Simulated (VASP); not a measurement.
# LiTmH4 (C2/m) in VASP: single point with PBE

Aim: the single point of LiTmH4 with PBE.

Everything below comes from runs of VASP 6.6.1. Logs are shortened: lines on timing, memory, paths and dates and some standing lists are left out, and cuts for length are marked.

### 1 The cell of the first run

The typed cell holds 6 atoms: a = 4.190 Å, b = 4.190 Å, c = 3.498 Å, α = 114.63°, β = 114.63°, γ = 85.47°.

### 2 Single point, PBE

INCAR

```
SYSTEM = LiTmH4
ALGO = Normal
EDIFF = 1E-6
ENCUT = 750
GGA = PE
GGA_COMPAT = .False.
ISIF = 2
ISMEAR = 0
LASPH = .True.
LCHARG = .False.
LMAXMIX = 6
LREAL = .False.
LWAVE = .False.
NBANDS = 24
NELM = 200
PREC = Accurate
SIGMA = 0.15
```

KPOINTS

```
k-points
0
Gamma
  3 3 3
  0 0 0
```

POSCAR

```
LiTmH4
1.0
    3.0460960086     -2.8435191318      0.4411321037
    3.0460960086      2.8435191318      0.4411321037
   -2.3768590521      0.0000000000      2.5662171694
Li Tm H
1 1 4
Direct
    0.5000000000      0.5000000000      0.5000000000
    0.0000000000      0.0000000000      0.5000000000
    1.0279497353      0.4023794881      1.2150791099
    0.5976205119     -0.0279497353     -0.2150791099
   -0.0279497353      0.5976205119     -0.2150791099
    0.4023794881      1.0279497353      1.2150791099
```

Potentials or basis: VASP PAW PBE potentials, release 64 (Li_sv, Tm, H).

Run with:

```bash
cat potpaw_PBE.64/Li_sv/POTCAR potpaw_PBE.64/Tm/POTCAR potpaw_PBE.64/H/POTCAR > POTCAR
mpirun -np 1 vasp_std > vasp.out
```

OUTCAR:

```text
SYSTEM = LiTmH4
   EDIFF = 1E-6
   ENCUT = 750
   GGA = PE
   ISIF = 2
   ISMEAR = 0
   LASPH = .True.
   LREAL = .False.
   NELM = 200
   PREC = Accurate

 ion  position               nearest neighbor table
   1  0.500  0.500  0.500-   2 2.84   2 2.84   2 3.08   2 3.08   2 3.08   2 3.08
   2  0.000  0.000  0.500-   4 2.29   5 2.29   3 2.29   6 2.29   5 2.32   6 2.32   3 2.32   4 2.32
                             4 2.32   5 2.32   3 2.32   6 2.32   1 2.84   1 2.84   1 3.08   1 3.08
   3  0.028  0.402  0.215-   2 2.29   2 2.32   2 2.32
   4  0.598  0.972  0.785-   2 2.29   2 2.32   2 2.32
   5  0.972  0.598  0.785-   2 2.29   2 2.32   2 2.32
   6  0.402  0.028  0.215-   2 2.29   2 2.32   2 2.32

  LATTYP: Found a base centered monoclinic cell.
 ALAT       =     6.1557447727
 B/A-ratio  =     0.9238586838
 C/A-ratio  =     0.5682247299
 COS(beta)  =    -0.5673548870

  Lattice vectors:

 A1 = (   3.0460960086,  -2.8435191318,   0.4411321037)
 A2 = (   3.0460960086,   2.8435191318,   0.4411321037)
 A3 = (  -2.3768590521,   0.0000000000,   2.5662171694)

Analysis of symmetry for initial positions (statically):
=====================================================================
 Subroutine PRICEL returns:
 Original cell was already a primitive cell.

 Routine SETGRP: Setting up the symmetry group for a
 base centered monoclinic supercell.

 Subroutine GETGRP returns: Found  4 space group operations
 (whereof  4 operations were pure point group operations)
 out of a pool of  4 trial point group operations.

The static configuration has the point symmetry C_2h.

Analysis of symmetry for dynamics (positions and initial velocities):
=====================================================================
 Subroutine PRICEL returns:
 Original cell was already a primitive cell.

 Routine SETGRP: Setting up the symmetry group for a
 base centered monoclinic supercell.

 Subroutine GETGRP returns: Found  4 space group operations
 (whereof  4 operations were pure point group operations)
 out of a pool of  4 trial point group operations.

The dynamic configuration has the point symmetry C_2h.

 Subroutine INISYM returns: Found  4 space group operations
 (whereof  4 operations are pure point group operations),
 and found     1 'primitive' translations

----------------------------------------------------------------------------------------

                                     Primitive cell

  volume of cell :      50.4182

  direct lattice vectors                    reciprocal lattice vectors
     3.046096009 -2.843519132  0.441132104     0.144731310 -0.175838451  0.134051759
     3.046096009  2.843519132  0.441132104     0.144731310  0.175838451  0.134051759
    -2.376859052  0.000000000  2.566217169    -0.049758554  0.000000000  0.343591705

  length of vectors
     4.190334053  4.190334053  3.497846411     0.264265372  0.264265372  0.347175997

  position of ions in fractional coordinates (direct lattice)
     0.500000000  0.500000000  0.500000000
     0.000000000  0.000000000  0.500000000
     0.027949735  0.402379488  0.215079110
     0.597620512  0.972050265  0.784920890
     0.972050265  0.597620512  0.784920890
     0.402379488  0.027949735  0.215079110

  ion indices of the primitive-cell ions
   primitive index   ion index
                 1           1
                 2           2
                 3           3
                 4           4
                 5           5
                 6           6

----------------------------------------------------------------------------------------

 KPOINTS: k-points

Automatic generation of k-mesh.
 Grid dimensions read from file:
 generate k-points for:    3    3    3

 Generating k-lattice:

  Cartesian coordinates                     Fractional coordinates (reciprocal lattice)
     0.048243770 -0.058612817  0.044683920     0.333333333  0.000000000 -0.000000000
     0.048243770  0.058612817  0.044683920     0.000000000  0.333333333 -0.000000000
    -0.016586185  0.000000000  0.114530568     0.000000000  0.000000000  0.333333333

  Length of vectors
     0.088088457  0.088088457  0.115725332

  Shift w.r.t. Gamma in fractional coordinates (k-lattice)
     0.000000000  0.000000000  0.000000000

 Subroutine IBZKPT returns following result:
 ===========================================

 Found     10 irreducible k-points:

 Following reciprocal coordinates:
            Coordinates               Weight
  0.000000  0.000000  0.000000      1.000000
  0.333333  0.000000  0.000000      4.000000
  0.333333  0.333333 -0.000000      2.000000
 -0.333333  0.333333  0.000000      2.000000
 -0.000000 -0.000000  0.333333      2.000000
  0.333333 -0.000000  0.333333      4.000000
 -0.333333 -0.000000  0.333333      4.000000
  0.333333  0.333333  0.333333      2.000000
 -0.333333  0.333333  0.333333      4.000000
 -0.333333 -0.333333  0.333333      2.000000
   k-points           NKPTS =     10   k-points in BZ     NKDIM =     10   number of bands    NBANDS=     24
   number of dos      NEDOS =    301   number of ions     NIONS =      6
   total plane-waves  NPLWV =  51200
   dimension x,y,z NGX =    40 NGY =   40 NGZ =   32
   dimension x,y,z NGXF=    80 NGYF=   80 NGZF=   64
   ions per type =               1   1   4
   NGX,Y,Z   is equivalent  to a cutoff of  15.87, 15.87, 15.21 a.u.
   NGXF,Y,Z  is equivalent  to a cutoff of  31.74, 31.74, 30.42 a.u.
 SYSTEM =  LiTmH4
   PREC   = accura    normal or accurate (medium, high low for compatibility)
   ISTART =      0    job   : 0-new  1-cont  2-samecut
   ICHARG =      2    charge: 1-file 2-atom 10-const
   ISPIN  =      1    spin polarized calculation?
   LNONCOLLINEAR =      F non collinear calculations
   LSORBIT =      F    spin-orbit coupling
   LASPH  =      T    aspherical Exc in radial PAW
   ENCUT  =  750.0 eV  55.12 Ry    7.42 a.u.   9.36  9.36  7.81*2*pi/ulx,y,z
   NELM   =    200;   NELMIN=  2; NELMDL= -5     # of ELM steps
   EDIFF  = 0.1E-05   stopping-criterion for ELM
   LREAL  =      F    real-space projection
   EDIFFG = 0.1E-04   stopping-criterion for IOM
   NSW    =      0    number of steps for IOM
   IBRION =     -1    ionic relax: 0-MD 1-quasi-New 2-CG
   NFREE  =      0    steps in history (QN), initial steepest desc. (CG)
   ISIF   =      2    stress and relaxation
   ISYM   =      2    0-nonsym 1-usesym 2-fastsym
   POTIM  = 0.5000    time-step for ionic-motion
   TEBEG  =    0.0;   TEEND  =   0.0 temperature during run
   PSTRESS=    0.0 pullay stress
   NELECT =      30.0000    total number of electrons
   NUPDOWN=      -1.0000    fix difference up-down
   EMIN   =  10.00;   EMAX   =-10.00  energy-range for DOS
   EFERMI =   0.00;   METHOD = LEGACY
   ISMEAR =     0;   SIGMA  =   0.15  broadening in eV -4-tet -1-fermi 0-gaus
   EFERMI_NEDOS =   21; number of points for ismear=-14 and -15
   IALGO  =     38    algorithm
   IMIX   =      4    mixing-type and parameters
     AMIX     =   0.40;   BMIX     =  1.00
     AMIX_MAG =   1.60;   BMIX_MAG =  1.00
  volume/ion in A,a.u.               =       8.40        56.71
  Fermi-wavevector in a.u.,A,eV,Ry     =   1.376954  2.602067 25.796693  1.896003
  Thomas-Fermi vector in A             =   2.502152
   LORBIT       =      0    0 simple, 1 ext, 2 COOP (PROOUT), +10 PAW based schemes
   GGA     = PE    functional components
   LHFCALC =     F    Hartree Fock is set to
   AEXX    =    0.0000 exact exchange contribution
   IVDW    =     0    specifies the selected vdW correction
   LEPSILON=     F    determine dielectric tensor
   LRPA    =     F    only Hartree local field effects (RPA)
 non-spin polarized calculation
 Gauss-broadening in eV      SIGMA  =   0.15
  energy-cutoff  :      750.00
  volume of cell :       50.42
 maximum number of plane-waves:      2364
 NGX is ok and might be reduce to    40
   NGX = 19   NGY = 19   NGZ = 15

 number of electron      29.9999998 magnetization

 Free energy of the ion-electron system (eV)
  ---------------------------------------------------
  ext. energy  EPLUGINS =         0.00000000
  ---------------------------------------------------
  free energy    TOTEN  =       -20.24160172 eV

  energy without entropy =      -20.12198603  energy(sigma->0) =      -20.18179387

 E-fermi :   2.0778     XC(G=0): -10.1341

 val. band max:        1.9775091120   @ k =  -0.3333   0.3333   0.0000
 cond. band min:       2.0981790102   @ k =  -0.3333  -0.3333   0.3333
 fundamental gap:      0.1206698982
 Fermi energy:         2.0778038615

 k-point     1 :       0.0000    0.0000    0.0000
  band No.  band energies     occupation
      1     -47.3830      2.00000
      2     -43.8529      2.00000
      3     -20.7491      2.00000
      4     -20.6976      2.00000
      5     -20.4507      2.00000
      6      -6.5264      2.00000
[... 16 lines left out ...]
     23      10.8146      0.00000
     24      12.2515      0.00000

 k-point     2 :       0.3333    0.0000    0.0000
  band No.  band energies     occupation
      1     -47.3803      2.00000
      2     -43.8532      2.00000
      3     -20.8477      2.00000
      4     -20.7128      2.00000
      5     -20.4614      2.00000
      6      -5.6124      2.00000
[... 16 lines left out ...]
     23      11.2287      0.00000
     24      12.7185      0.00000

 k-point     3 :       0.3333    0.3333   -0.0000
  band No.  band energies     occupation
      1     -47.3779      2.00000
      2     -43.8530      2.00000
      3     -20.8512      2.00000
      4     -20.8243      2.00000
      5     -20.4726      2.00000
      6      -4.3648      2.00000
[... 16 lines left out ...]
     23      10.7394      0.00000
     24      11.2254      0.00000
[... 136 lines left out ...]
 k-point     9 :      -0.3333    0.3333    0.3333
  band No.  band energies     occupation
      1     -47.3674      2.00000
      2     -43.8523      2.00000
      3     -20.8038      2.00000
      4     -20.7893      2.00000
      5     -20.7126      2.00000
      6      -3.5274      2.00000
[... 16 lines left out ...]
     23      11.0391      0.00000
     24      12.3435      0.00000

 k-point    10 :      -0.3333   -0.3333    0.3333
  band No.  band energies     occupation
      1     -47.3687      2.00000
      2     -43.8521      2.00000
      3     -20.8078      2.00000
      4     -20.7219      2.00000
      5     -20.7178      2.00000
      6      -4.4810      2.00000
[... 16 lines left out ...]
     23      11.6343      0.00000
     24      11.7803      0.00000

------------------------ aborting loop because EDIFF is reached ----------------------------------------

  FORCE on cell =-STRESS in cart. coord.  units (eV):
  Direction    XX          YY          ZZ          XY          YZ          ZX
  --------------------------------------------------------------------------------------
  -------------------------------------------------------------------------------------
  Total        0.2024418      1.2082866      0.2284390      0.0000000      0.0000000     -0.1612919
  in kB        6.4331491     38.3966609      7.2592845      0.0000000      0.0000000     -5.1254966
  external PRESSURE =      17.3630315 kB  Pullay stress =       0.0000000 kB

 VOLUME and BASIS-vectors are now :
 -----------------------------------------------------------------------------
  energy-cutoff  :      750.00
  volume of cell :       50.42
      direct lattice vectors                 reciprocal lattice vectors
     3.046096009 -2.843519132  0.441132104     0.144731310 -0.175838451  0.134051759
     3.046096009  2.843519132  0.441132104     0.144731310  0.175838451  0.134051759
    -2.376859052  0.000000000  2.566217169    -0.049758554  0.000000000  0.343591705

 POSITION                                       TOTAL-FORCE (eV/Angst)
 -----------------------------------------------------------------------------------
      1.85767      0.00000      1.72424         0.000000     -0.000000     -0.000000
     -1.18843      0.00000      1.28311         0.000000     -0.000000     -0.000000
      0.79961      1.06470      0.74177        -0.034675     -0.036640     -0.030855
      2.91572      1.06470      2.70671         0.034675     -0.036640      0.030855
      2.91572     -1.06470      2.70671         0.034675      0.036640      0.030855
      0.79961     -1.06470      0.74177        -0.034675      0.036640     -0.030855
 -----------------------------------------------------------------------------------
    total drift:                               -0.000000     -0.000000      0.000000

  FREE ENERGIE OF THE ION-ELECTRON SYSTEM (eV)
  ---------------------------------------------------
  free  energy   TOTEN  =       -20.2416017165 eV

  energy  without entropy=      -20.1219860287  energy(sigma->0) =      -20.18179387
```

Run time: 69 s. Hardware: 1 thread of Intel Xeon Platinum 8488C (Sapphire Rapids), shared host; peak memory 0.24 GiB.

Results:

| Item | Value |
| --- | --- |
| Free energy | -20.2416 eV |
| Pressure | 1.7 GPa |
| Largest force | 0.059 eV/Å |
| Band gap on the k mesh | zero (band 15 reaches 2.64 eV, above the bottom of band 16 at 2.10 eV) |

Forces on the atoms (eV/Å):
```
Li   0.000  0.000  0.000
Tm   0.000  0.000  0.000
H   -0.035 -0.037 -0.031
H    0.035 -0.037  0.031
H    0.035  0.037  0.031
H   -0.035  0.037 -0.031
```

Stress tensor (GPa, compression positive):
```
 0.64  0.00 -0.51
 0.00  3.84  0.00
-0.51  0.00  0.73
```

Levels at points of the mesh, in eV from the Fermi level:
| k point | band 13 | band 14 | band 15 | band 16 | band 17 | band 18 |
| --- | --- | --- | --- | --- | --- | --- |
| (0.00, 0.00, 0.00) | -0.16 | -0.16 | 0.56 | 1.49 | 1.79 | 3.98 |

Caveat: the k points lie up to 0.73 Å⁻¹ apart; spin-orbit coupling is left out, which moves the levels of the heavy elements; without U or exact exchange the f levels are misplaced, which can close gaps and shift moments and volumes. Spin polarisation is off, so any magnetic state and its effect on volume and gap are missing.
